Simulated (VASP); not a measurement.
## Fe: single point with PBE

Fe:

```
Fe
1.0
     0.00000    1.74775    1.74775
     1.74775    0.00000    1.74775
     1.74775    1.74775    0.00000
Fe
1
Cartesian
  0.0000 0.0000 0.0000
```

```json
{"Program": "VASP 6.6.1", "Task": "single point", "Functional": "PBE", "Potentials or basis": "VASP PAW PBE potentials, release 64 (Fe)", "Cutoff": "520 eV", "k mesh": "54 × 54 × 54", "Occupations": "fermi-dirac, width 0.0612256 eV", "Spin": "no spin polarisation"}
```

```json
{
  "Pressure": "-10.8 GPa",
  "Band gap on the k mesh": "zero (band 4 reaches 7.52 eV, above the bottom of band 5 at 5.58 eV)"
}
```

Levels at points of the mesh, in eV from the Fermi level:
| k point | band 1 | band 2 | band 3 | band 4 | band 5 | band 6 | band 7 | band 8 | band 9 |
| --- | --- | --- | --- | --- | --- | --- | --- | --- | --- |
| (0.00, 0.00, 0.00) | -8.59 | -1.53 | -1.53 | -1.53 | -0.07 | -0.07 | 22.97 | 28.17 | 28.17 |
| (0.50, 0.00, 0.00) | -4.60 | -1.61 | -1.61 | 0.21 | 0.93 | 0.93 | 7.93 | 21.56 | 26.24 |
| (0.50, 0.50, 0.00) | -4.66 | -3.94 | 0.90 | 1.19 | 1.19 | 3.15 | 11.28 | 15.80 | 15.80 |

Run time: 5 min on 1 thread of Oxide Virtual Turin-like Processor (shared host), peak memory 0.48 GiB.

Caveat: the run has no spin polarisation. Spin polarisation is off, so any magnetic state and its effect on volume and gap are missing.
